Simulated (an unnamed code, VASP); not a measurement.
## AlN in VASP and in the unnamed code

```
Al N
1.0
    -2.88455    2.88455    2.48501
     2.88455   -2.88455    2.48501
     2.88455    2.88455   -2.48501
Al N
4 4
Direct
  0.49352 0.49352 0.40619
  0.08733 0.08733 0.59381
  0.50648 0.91267 0.00000
  0.91267 0.50648 0.00000
  0.00000 0.30729 0.30729
  0.00000 0.69271 0.69271
  0.30729 0.00000 0.30729
  0.69271 0.00000 0.69271
```

Alike in both runs: functional PBE; k mesh 10 × 10 × 10; occupations gaussian, width 0.1 eV; no spin polarisation.

The unnamed code relaxed the structure, and its values are those at the end. VASP's run is a single point on that final structure, the one shown.

|  | VASP | unnamed code |
| --- | --- | --- |
| version | VASP 6.6.1 | unnamed code |
| potentials or method | VASP PAW PBE potentials, release 64 (Al, N) | scalar-relativistic, plane waves, PAW |
| plane-wave cutoff (eV) | 520 | 420 |
| valence electrons in the cell | 32 | 32 |

VASP gave:

```
gap on the k mesh at the Fermi level (eV) : none
pressure (GPa)                            : -0.2
```

What did the unnamed code give for the same quantities?

gap on the k mesh at the Fermi level (eV): none; pressure (GPa): 0.0.

A gap of «none» marks a metal or a gap that the smearing closes. With one functional, cell and mesh, what is left measures potentials, basis and numerics.

Run times:

- unnamed code: 82 s of wall time on 1 thread of an Intel Xeon at 2.7 GHz, started by `dft run input.yaml --threads 1 --pin off --max-ram 2560MiB --backend cpu --events-out ev --progress --plain --runs-dir out`.

Each run was timed once on a shared host, so it is rough. The unnamed code's time covers its whole relaxation, of 5 steps. The unnamed code was a development build. These times show the scale of the cost.
